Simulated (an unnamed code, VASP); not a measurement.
## Cd3Hg2O5 in VASP and in the unnamed code

```
Cd Hg O
1.0
     3.28687   -1.79906    0.00000
     3.28687    1.79906    0.00000
    -2.10905    0.00000   14.49143
Cd Hg O
3 2 5
Direct
  0.80000 0.00000 0.60000
  0.00000 0.20000 0.40000
  0.40000 0.60000 0.00000
  0.20000 0.40000 0.20000
  0.60000 0.80000 0.80000
  0.23000 0.77000 0.50000
  0.43000 0.97000 0.30000
  0.63000 0.17000 0.10000
  0.83000 0.37000 0.90000
  0.03000 0.57000 0.70000
```

Alike in both runs: task single point; functional PBE; k mesh 6 × 6 × 2; occupations gaussian, width 0.1 eV; no spin polarisation.

```csv
,VASP,unnamed code
version,VASP 6.6.1,unnamed code
potentials or method,"VASP PAW PBE potentials, release 64 (Cd, Hg, O)","scalar-relativistic, plane waves, PAW"
plane-wave cutoff (eV),600,420
valence electrons in the cell,90,130
```

```tsv
	VASP	unnamed code	unnamed code less VASP
gap on the k mesh at the Fermi level (eV)	none	none	-
pressure (GPa)	3.8	2.6	-1.16
traceless stress, the component that is largest in VASP (GPa)	-11.36	-10.22	+1.141
rms of the force components (eV/Å)	0.900	0.787	-0.1132
```

Atom by atom the forces differ by 0.116 eV/Å (rms over components). A gap of «none» marks a metal or a gap that the smearing closes. With one functional, cell and mesh, what is left measures potentials, basis and numerics. VASP's potentials hold 90 valence electrons a cell and the unnamed code's 130, so a difference there can come from the potentials and not from the codes.

Spin-orbit coupling is off throughout.

Cost of the runs:

- unnamed code: 8.4 s of wall time on 4 threads of an Arm Neoverse V1, started by `dft run input.yaml --threads 4 --pin off --max-ram 8192MiB --backend cpu --events-out ev --progress --plain --runs-dir out`.

Each time is that of a single run on a host shared with other jobs, which can slow it. A time includes anything else that the run computed. The unnamed code was a development build.
